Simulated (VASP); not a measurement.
LiNbO3, 10 atoms in the cell. It takes space group R3c (No. 161, trigonal). Conventional cell: a = 5.152 Å, b = 5.152 Å, c = 13.869 Å, α = 90.00°, β = 90.00°, γ = 120.00°. Li (site symmetry 3) has 6 O at 2.07 to 2.19 Å within 2.7 Å. Within 2.4 Å of Nb (site symmetry 3) lie 6 O at 1.77 to 2.35 Å. Within 2.4 Å of O (site symmetry 1) lie 2 Nb at 1.77 to 2.35 Å and 2 Li at 2.07 to 2.19 Å.  This cell differs from its parent crystal: atoms moved along the polar distortion.

| Quantity | Value |
| --- | --- |
| Program | VASP 6.6.1 |
| Task | single point |
| Functional | PBEsol |
| Potentials or basis | VASP PAW PBE potentials, release 64 (Li_sv, Nb_sv, O) |
| Cutoff | 750 eV |
| k mesh | 6 × 6 × 6 |
| Occupations | gaussian, width 0.01 eV |
| Spin | no spin polarisation |
| Dipole correction | no |
| Further INCAR settings | ALGO = Normal; EDIFF = 1e-06; NBANDS = 45 |

Potentials or basis: VASP PAW PBE potentials, release 64 (Li_sv, Nb_sv, O).

Run with:

```sh
$ cat potpaw_PBE.64/Li_sv/POTCAR potpaw_PBE.64/Nb_sv/POTCAR potpaw_PBE.64/O/POTCAR > POTCAR
$ mpirun -np 1 vasp_std > vasp.out
```

Hardware: 1 thread of Oxide Virtual Turin-like Processor, with other jobs on the host.

Question: How long does it take, and how much memory?

Answer: It took 18 min on 1 thread of Oxide Virtual Turin-like Processor, on a shared host, peak memory 0.42 GiB. Counts: scf iterations 15, k points 32.
